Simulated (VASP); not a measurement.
# CrSeO in VASP: a series of runs

Runs on CrSeO. Level: PBE. Tasks: single point.

Everything below comes from runs of VASP 6.6.1. Logs are shortened: lines on timing, memory, paths and dates and some standing lists are left out, and cuts for length are marked.

**1. The cell of the first run**

The cell holds a slab with vacuum, 3 atoms: a = 3.022 Å, b = 3.022 Å, c = 29.233 Å, α = 90.00°, β = 90.00°, γ = 120.00°.

**2. Single point, PBE**

Input file INCAR:

```
SYSTEM = CrSeO
PREC = Accurate
ENCUT = 520
EDIFF = 1E-6
ISMEAR = 0
SIGMA = 0.5
LREAL = .FALSE.
LASPH = .TRUE.
NELM = 120
ALGO = Normal
ISIF = 2
LWAVE = .FALSE.
LCHARG = .FALSE.
LDIPOL = .TRUE.
IDIPOL = 3
DIPOL = 0.5 0.5 0.308
GGA = PE
NBANDS = 19
GGA_COMPAT = .FALSE.
NELMDL = -8
```

Input file KPOINTS:

```
Automatic mesh
0
G
  6 6 1
  0 0 0
```

Input file POSCAR:

```
CrSeO
1.0
    3.0216951281      0.0000000000      0.0000000000
   -1.5108475640      2.6168647435      0.0000000000
    0.0000000000      0.0000000000     29.2326615688
Cr O Se
1 1 1
Direct
    0.0000000000      0.0000000000      0.3193333038
    0.3333333333      0.6666666667      0.3447612051
    0.6666666667      0.3333333333      0.2595299081
```

Potentials or basis: VASP PAW PBE potentials, release 64 (Cr_pv, O, Se).

Run with:

```console
cat potpaw_PBE.64/Cr_pv/POTCAR potpaw_PBE.64/O/POTCAR potpaw_PBE.64/Se/POTCAR > POTCAR
mpirun -np 1 vasp_std > vasp.out
```

OUTCAR:

```text
SYSTEM = CrSeO
   PREC = Accurate
   ENCUT = 520
   EDIFF = 1E-6
   ISMEAR = 0
   LREAL = .FALSE.
   LASPH = .TRUE.
   NELM = 120
   ISIF = 2
   GGA = PE
   NELMDL = -8

 ion  position               nearest neighbor table
   1  0.000  0.000  0.319-   2 1.90   2 1.90   2 1.90   3 2.47   3 2.47   3 2.47
   2  0.333  0.667  0.345-   1 1.90   1 1.90   1 1.90
   3  0.667  0.333  0.260-   1 2.47   1 2.47   1 2.47

  LATTYP: Found a hexagonal cell.
 ALAT       =     3.0216951281
 C/A-ratio  =     9.6742590928

  Lattice vectors:

 A1 = (   3.0216951281,   0.0000000000,   0.0000000000)
 A2 = (  -1.5108475640,   2.6168647435,   0.0000000000)
 A3 = (   0.0000000000,   0.0000000000,  29.2326615688)

Analysis of symmetry for initial positions (statically):
=====================================================================
 Subroutine PRICEL returns:
 Original cell was already a primitive cell.

 Routine SETGRP: Setting up the symmetry group for a
 hexagonal supercell.

 Subroutine GETGRP returns: Found  6 space group operations
 (whereof  6 operations were pure point group operations)
 out of a pool of 24 trial point group operations.

The static configuration has the point symmetry C_3v.

Analysis of symmetry for dynamics (positions and initial velocities):
=====================================================================
 Subroutine PRICEL returns:
 Original cell was already a primitive cell.

 Routine SETGRP: Setting up the symmetry group for a
 hexagonal supercell.

 Subroutine GETGRP returns: Found  6 space group operations
 (whereof  6 operations were pure point group operations)
 out of a pool of 24 trial point group operations.

The dynamic configuration has the point symmetry C_3v.

 Subroutine INISYM returns: Found  6 space group operations
 (whereof  6 operations are pure point group operations),
 and found     1 'primitive' translations

----------------------------------------------------------------------------------------

                                     Primitive cell

  volume of cell :     231.1534

  direct lattice vectors                    reciprocal lattice vectors
     3.021695128  0.000000000  0.000000000     0.330940071  0.191068339  0.000000000
    -1.510847564  2.616864743  0.000000000     0.000000000  0.382136678  0.000000000
     0.000000000  0.000000000 29.232661569     0.000000000  0.000000000  0.034208312

  length of vectors
     3.021695128  3.021695128 29.232661569     0.382136678  0.382136678  0.034208312

  position of ions in fractional coordinates (direct lattice)
     0.000000000  0.000000000  0.319333304
     0.333333333  0.666666667  0.344761205
     0.666666667  0.333333333  0.259529908

  ion indices of the primitive-cell ions
   primitive index   ion index
                 1           1
                 2           2
                 3           3

----------------------------------------------------------------------------------------

 KPOINTS: Automatic mesh

Automatic generation of k-mesh.
 Grid dimensions read from file:
 generate k-points for:    6    6    1

 Generating k-lattice:

  Cartesian coordinates                     Fractional coordinates (reciprocal lattice)
     0.055156678  0.031844723  0.000000000     0.166666667  0.000000000  0.000000000
     0.000000000  0.063689446  0.000000000     0.000000000  0.166666667  0.000000000
     0.000000000  0.000000000  0.034208312     0.000000000  0.000000000  1.000000000

  Length of vectors
     0.063689446  0.063689446  0.034208312

  Shift w.r.t. Gamma in fractional coordinates (k-lattice)
     0.000000000  0.000000000  0.000000000

 Subroutine IBZKPT returns following result:
 ===========================================

 Found      7 irreducible k-points:

 Following reciprocal coordinates:
            Coordinates               Weight
  0.000000  0.000000  0.000000      1.000000
  0.166667  0.000000  0.000000      6.000000
  0.333333  0.000000  0.000000      6.000000
  0.500000  0.000000  0.000000      3.000000
  0.166667  0.166667  0.000000      6.000000
  0.333333  0.166667  0.000000     12.000000
  0.333333  0.333333  0.000000      2.000000
   k-points           NKPTS =      7   k-points in BZ     NKDIM =      7   number of bands    NBANDS=     19
   number of dos      NEDOS =    301   number of ions     NIONS =      3
   total plane-waves  NPLWV = 129024
   dimension x,y,z NGX =    24 NGY =   24 NGZ =  224
   dimension x,y,z NGXF=    48 NGYF=   48 NGZF=  448
   ions per type =               1   1   1
   NGX,Y,Z   is equivalent  to a cutoff of  13.20, 13.20, 12.74 a.u.
   NGXF,Y,Z  is equivalent  to a cutoff of  26.41, 26.41, 25.48 a.u.
 SYSTEM =  CrSeO
   PREC   = accura    normal or accurate (medium, high low for compatibility)
   ISTART =      0    job   : 0-new  1-cont  2-samecut
   ICHARG =      2    charge: 1-file 2-atom 10-const
   ISPIN  =      1    spin polarized calculation?
   LNONCOLLINEAR =      F non collinear calculations
[... 35 lines left out ...]
 non-spin polarized calculation
 Gauss-broadening in eV      SIGMA  =   0.50
  energy-cutoff  :      520.00
  volume of cell :      231.15
 maximum number of plane-waves:      6289
 NGX is ok and might be reduce to    24
   NGX = 11   NGY = 11   NGZ =109

 dipolmoment           0.000000      0.000000     -0.037155 electrons x Angstroem

 number of electron      24.0000008 magnetization

 dipolmoment           0.000000      0.000000      0.032784 electrons x Angstroem

 Free energy of the ion-electron system (eV)
  ---------------------------------------------------
  ext. energy  EPLUGINS =         0.00000000
  ---------------------------------------------------
  free energy    TOTEN  =       -20.84768297 eV

  energy without entropy =      -20.43341830  energy(sigma->0) =      -20.64055063

 E-fermi :  -2.8001     XC(G=0):  -2.3792

 val. band max:       -2.8815980421   @ k =   0.5000   0.0000   0.0000
 cond. band min:      -2.7183781802   @ k =   0.3333   0.3333   0.0000
 fundamental gap:      0.1632198618
 Fermi energy:        -2.8001014934

 k-point     1 :       0.0000    0.0000    0.0000
  band No.  band energies     occupation
      1     -46.5501      2.00000
      2     -46.5501      2.00000
      3     -46.5010      2.00000
      4     -22.7104      2.00000
      5     -18.2130      2.00000
      6      -9.1849      2.00000
[... 11 lines left out ...]
     18       1.6820      0.00000
     19       1.9201      0.00000

 k-point     2 :       0.1667    0.0000    0.0000
  band No.  band energies     occupation
      1     -46.5945      2.00000
      2     -46.5597      2.00000
      3     -46.4934      2.00000
      4     -22.5549      2.00000
      5     -17.7993      2.00000
      6      -9.2575      2.00000
[... 11 lines left out ...]
     18       2.3278      0.00000
     19       2.5299      0.00000

 k-point     3 :       0.3333    0.0000    0.0000
  band No.  band energies     occupation
      1     -46.6815      2.00000
      2     -46.5789      2.00000
      3     -46.4792      2.00000
      4     -22.2640      2.00000
      5     -16.6705      2.00000
      6      -9.4826      2.00000
[... 11 lines left out ...]
     18       3.7910      0.00000
     19       3.8730      0.00000

 k-point     4 :       0.5000    0.0000    0.0000
  band No.  band energies     occupation
      1     -46.7244      2.00000
      2     -46.5885      2.00000
      3     -46.4723      2.00000
      4     -22.1300      2.00000
      5     -15.7791      2.00000
      6     -10.1487      2.00000
[... 11 lines left out ...]
     18       3.8066      0.00000
     19       4.0681      0.00000

 k-point     5 :       0.1667    0.1667    0.0000
  band No.  band energies     occupation
      1     -46.6519      2.00000
      2     -46.5823      2.00000
      3     -46.4827      2.00000
      4     -22.3344      2.00000
      5     -17.0145      2.00000
      6      -9.3188      2.00000
[... 11 lines left out ...]
     18       3.4843      0.00000
     19       3.7157      0.00000

 k-point     6 :       0.3333    0.1667    0.0000
  band No.  band energies     occupation
      1     -46.7029      2.00000
      2     -46.6104      2.00000
      3     -46.4722      2.00000
      4     -22.1316      2.00000
      5     -15.8446      2.00000
      6      -9.4881      2.00000
[... 11 lines left out ...]
     18       3.8146      0.00000
     19       5.2931      0.00000

 k-point     7 :       0.3333    0.3333    0.0000
  band No.  band energies     occupation
      1     -46.6862      2.00000
      2     -46.6537      2.00000
      3     -46.4688      2.00000
      4     -22.0699      2.00000
      5     -15.3349      2.00000
      6      -9.0376      2.00000
[... 11 lines left out ...]
     18       4.1524      0.00000
     19       5.0329      0.00000

------------------------ aborting loop because EDIFF is reached ----------------------------------------

 vacuum level on the upper side and lower side of the slab       (xc-potential included)         0.361        -0.375

  FORCE on cell =-STRESS in cart. coord.  units (eV):
  Direction    XX          YY          ZZ          XY          YZ          ZX
  --------------------------------------------------------------------------------------
  -------------------------------------------------------------------------------------
  Total        1.1666086      1.1666086      1.0055952      0.0000000     -0.0000000      0.0000000
  in kB        8.0860327      8.0860327      6.9700118      0.0000000     -0.0000000      0.0000000
  external PRESSURE =       7.7140257 kB  Pullay stress =       0.0000000 kB

 VOLUME and BASIS-vectors are now :
 -----------------------------------------------------------------------------
  energy-cutoff  :      520.00
  volume of cell :      231.15
      direct lattice vectors                 reciprocal lattice vectors
     3.021695128  0.000000000  0.000000000     0.330940071  0.191068339  0.000000000
    -1.510847564  2.616864743  0.000000000     0.000000000  0.382136678  0.000000000
     0.000000000  0.000000000 29.232661569     0.000000000  0.000000000  0.034208312

 POSITION                                       TOTAL-FORCE (eV/Angst)
 -----------------------------------------------------------------------------------
      0.00000      0.00000      9.33496         0.000000      0.000000      0.392366
     -0.00000      1.74458     10.07829         0.000000      0.000000      0.140074
      1.51085      0.87229      7.58675        -0.000000      0.000000     -0.532440
 -----------------------------------------------------------------------------------
    total drift:                                0.000000     -0.000000     -0.000476

  FREE ENERGIE OF THE ION-ELECTRON SYSTEM (eV)
  ---------------------------------------------------
  free  energy   TOTEN  =       -20.8476829678 eV

  energy  without entropy=      -20.4334182963  energy(sigma->0) =      -20.64055063

 vacuum level on the upper side and lower side of the slab         2.420         1.670
```

It took 2.8 min on 1 thread of Intel Xeon (Emerald Rapids), shared host; peak memory 0.36 GiB.

What came out:

* Free energy: -20.8477 eV
* Largest force: 0.532 eV/Å
* Band gap on the k mesh: zero (bands 12 and 13 overlap by 0.63 eV)

Forces on the atoms (eV/Å):
```
Cr   0.000  0.000  0.392
O    0.000  0.000  0.140
Se   0.000  0.000 -0.532
```

Levels at points of the mesh, in eV from the Fermi level:
| k point | band 10 | band 11 | band 12 | band 13 | band 14 | band 15 |
| --- | --- | --- | --- | --- | --- | --- |
| (0.00, 0.00, 0.00) | -0.62 | -0.62 | 0.71 | 0.98 | 0.98 | 3.57 |
| (0.50, 0.00, 0.00) | -3.30 | -1.52 | -0.08 | 0.20 | 0.35 | 2.21 |

Caveat: the k points lie up to 0.40 Å⁻¹ apart, too coarse for converged energies and pressures of a metal; so wide a smearing shifts energies and pressures; the run has no spin polarisation; semilocal functionals often make such compounds metallic where correlation or magnetic order opens a gap, which also shifts bond lengths. With open d or f shells a metallic result of PBE can be an artefact of self-interaction; +U or a hybrid may open a gap.

**3. Single point, PBE**

Input file INCAR:

```
ALGO = Normal
DIPOL = 0.5 0.5 0.308
EDIFF = 1E-6
ENCUT = 520
GGA = PE
GGA_COMPAT = F
IDIPOL = 3
ISIF = 2
ISMEAR = 1
LASPH = T
LCHARG = T
LDIPOL = T
LELF = T
LREAL = F
LVACPOTAV = T
LVHAR = T
LWAVE = F
NBANDS = 19
NELM = 120
NELMDL = -8
PREC = Accurate
SIGMA = 0.05
```

Input file KPOINTS:

```
k-points
0
Gamma
  6 6 1
```

POSCAR is that of step 2.

Potentials or basis: VASP PAW PBE potentials, release 64 (Cr_pv, O, Se).

Run with:

```console
cat potpaw_PBE.64/Cr_pv/POTCAR potpaw_PBE.64/O/POTCAR potpaw_PBE.64/Se/POTCAR > POTCAR
mpirun -np 1 vasp_std > vasp.out
```

It took 67 s on 1 thread of Intel Xeon 8481C, shared host; peak memory 0.36 GiB.

It converged, with:

```
Free energy            : -20.6365 eV
Largest force          : 0.495 eV/Å
Band gap on the k mesh : zero (bands 12 and 13 overlap by 0.65 eV)
```

Forces on the atoms (eV/Å):
```
Cr   0.000  0.000 -0.205
O    0.000  0.000  0.495
Se   0.000  0.000 -0.290
```

Levels at points of the mesh, in eV from the Fermi level:
```csv
k point,band 10,band 11,band 12,band 13,band 14,band 15
"(0.00, 0.00, 0.00)",-0.72,-0.72,0.63,0.91,0.91,3.48
"(0.50, 0.00, 0.00)",-3.39,-1.60,-0.17,0.10,0.23,2.10
```

Caveat: the k points lie up to 0.40 Å⁻¹ apart, too coarse for converged energies and pressures of a metal; the run has no spin polarisation; semilocal functionals often make such compounds metallic where correlation or magnetic order opens a gap, which also shifts bond lengths. With open d or f shells a metallic result of PBE can be an artefact of self-interaction; +U or a hybrid may open a gap.

**4. Single point, PBE**

Input file INCAR:

```
SYSTEM = CrSeO
PREC = Accurate ; ENCUT = 520
EDIFF = 1E-6 ; ISMEAR = -1
SIGMA = 0.02 ; LREAL = .FALSE.
LASPH = .TRUE. ; NELM = 120
ALGO = Normal ; ISIF = 2
LWAVE = .FALSE. ; LCHARG = .FALSE.
LDIPOL = .TRUE. ; IDIPOL = 3
DIPOL = 0.5 0.5 0.308 ; GGA = PE
ISYM = 0 ; NBANDS = 19
GGA_COMPAT = .FALSE. ; NELMDL = -8
```

Input file KPOINTS:

```
Automatic mesh
0
Gamma
  6 6 1
  0.5 0.5 0.5
```

POSCAR is that of step 3.

Run with:

```console
cat potpaw_PBE.64/Cr_pv/POTCAR potpaw_PBE.64/O/POTCAR potpaw_PBE.64/Se/POTCAR > POTCAR
mpirun -np 1 vasp_std > vasp.out
```

Wall time 6 min (1 thread of Intel Xeon 8481C, shared host); peak memory 0.53 GiB.

Results (log left out):

```
Free energy            : -20.6496 eV
Largest force          : 0.427 eV/Å
Band gap on the k mesh : zero (bands 12 and 13 overlap by 0.24 eV)
```

Forces on the atoms (eV/Å):
```
Cr   0.000  0.000  0.128
O    0.000  0.000  0.299
Se   0.000  0.000 -0.427
```

Levels at points of the mesh, in eV from the Fermi level:
| k point | band 10 | band 11 | band 12 | band 13 | band 14 | band 15 |
| --- | --- | --- | --- | --- | --- | --- |
| (0.08, 0.08, 0.50) | -1.47 | -1.10 | -0.06 | 0.90 | 1.27 | 2.53 |

Caveat: the k points lie up to 0.40 Å⁻¹ apart; the run has no spin polarisation; semilocal functionals often make such compounds metallic where correlation or magnetic order opens a gap, which also shifts bond lengths.

**5. Single point, PBE**

Input file INCAR:

```
SYSTEM = CrSeO
ALGO = Normal
DIPOL = 0.5 0.5 0.308
EDIFF = 1E-6
ENCUT = 520
GGA = PE
GGA_COMPAT = .FALSE.
IDIPOL = 3
ISIF = 2
ISMEAR = -1
LASPH = .TRUE.
LCHARG = .TRUE.
LDIPOL = .TRUE.
LELF = .TRUE.
LREAL = .FALSE.
LVACPOTAV = .TRUE.
LVHAR = .TRUE.
LWAVE = .FALSE.
NBANDS = 19
NELM = 120
NELMDL = -8
PREC = Accurate
SIGMA = 0.02
```

Input file KPOINTS:

```
k-points
0
G
  6 6 1
  0 0 0
```

POSCAR is that of step 4.

Run with:

```console
cat potpaw_PBE.64/Cr_pv/POTCAR potpaw_PBE.64/O/POTCAR potpaw_PBE.64/Se/POTCAR > POTCAR
mpirun -np 1 vasp_std > vasp.out
```

Wall time 86 s (1 thread of Intel Xeon (Emerald Rapids), shared host); peak memory 0.36 GiB.

Results (log left out):

```yaml
Free_energy: -20.6383 eV
Largest_force: 0.459 eV/Å
Band_gap_on_the_k_mesh: zero (bands 12 and 13 overlap by 0.65 eV)
```

Forces on the atoms (eV/Å):
```
Cr   0.000  0.000 -0.156
O    0.000  0.000  0.459
Se   0.000  0.000 -0.303
```

Levels at points of the mesh, in eV from the Fermi level:
```
           k point  band 8  band 9  band 10  band 11  band 12  band 13  band 14  band 15  band 16  band 17
(0.00, 0.00, 0.00)   -5.94   -3.85    -0.69    -0.69     0.66     0.95     0.95     3.52     3.52     3.57
(0.50, 0.00, 0.00)   -5.31   -4.55    -3.35    -1.57    -0.14     0.14     0.27     2.14     2.55     5.52
```

Caveat: the k points lie up to 0.40 Å⁻¹ apart, too coarse for converged energies and pressures of a metal; the run has no spin polarisation; semilocal functionals often make such compounds metallic where correlation or magnetic order opens a gap, which also shifts bond lengths.

**6. Single point, PBE**

Input file INCAR:

```
PREC = Accurate
ENCUT = 520
EDIFF = 1E-6
ISMEAR = 1
SIGMA = 0.2
LREAL = False
LASPH = True
NELM = 120
ALGO = Normal
ISIF = 2
LWAVE = False
LCHARG = False
LDIPOL = True
IDIPOL = 3
DIPOL = 0.5 0.5 0.308
GGA = PE
NBANDS = 19
GGA_COMPAT = False
NELMDL = -8
```

Input file KPOINTS:

```
regular mesh
0
Gamma
  6 6 1
```

POSCAR is that of step 5.

Potentials or basis: VASP PAW PBE potentials, release 64 (Cr_pv, O, Se).

Run with:

```console
cat potpaw_PBE.64/Cr_pv/POTCAR potpaw_PBE.64/O/POTCAR potpaw_PBE.64/Se/POTCAR > POTCAR
mpirun -np 1 vasp_std > vasp.out
```

Wall time 80 s (1 thread of AMD EPYC (Zen 4), shared host); peak memory 0.33 GiB.

The run converged. Its results:

```
Free energy            : -20.6295 eV
Largest force          : 0.396 eV/Å
Band gap on the k mesh : zero (bands 12 and 13 overlap by 0.65 eV)
```

Forces in eV/Å, atoms in the order of the input:
```
Cr   0.000  0.000 -0.081
O    0.000  0.000  0.396
Se   0.000  0.000 -0.315
```

Levels at points of the mesh, in eV from the Fermi level:
```tsv
k point	band 9	band 10	band 11	band 12	band 13	band 14	band 15	band 16
(0.00, 0.00, 0.00)	-3.81	-0.65	-0.65	0.70	1.00	1.00	3.56	3.56
(0.50, 0.00, 0.00)	-4.51	-3.31	-1.52	-0.10	0.18	0.33	2.19	2.60
```

Caveat: the k points lie up to 0.40 Å⁻¹ apart, too coarse for converged energies and pressures of a metal; the run has no spin polarisation; semilocal functionals often make such compounds metallic where correlation or magnetic order opens a gap, which also shifts bond lengths. Spin polarisation is off, so any magnetic state and its effect on volume and gap are missing.

**7. Summary**

```tsv
k mesh	smearing	gap on the mesh (eV)	largest force (eV/Å)
6 × 6 × 1	gaussian 0.5 eV	none	0.53
6 × 6 × 1	methfessel-paxton 0.05 eV	none	0.49
6 × 6 × 1, shifted	fermi-dirac 0.02 eV	none	0.43
6 × 6 × 1	fermi-dirac 0.02 eV	none	0.46
6 × 6 × 1	methfessel-paxton 0.2 eV	none	0.40
```

Alike in all rows: task single point; level PBE; potentials or basis VASP PAW PBE potentials, release 64 (Cr_pv, O, Se); no spin polarisation; cell as given; cutoff (eV) 520.

Caveats: all runs use coarse meshes; the run has no spin polarisation; semilocal functionals often make such compounds metallic where correlation or magnetic order opens a gap, which also shifts bond lengths; so wide a smearing shifts energies and pressures (at least some runs).

Absolute energies hang on the potentials; compare differences alone.

The gap in the log of VASP goes by the Fermi energy; the results here count the filled bands.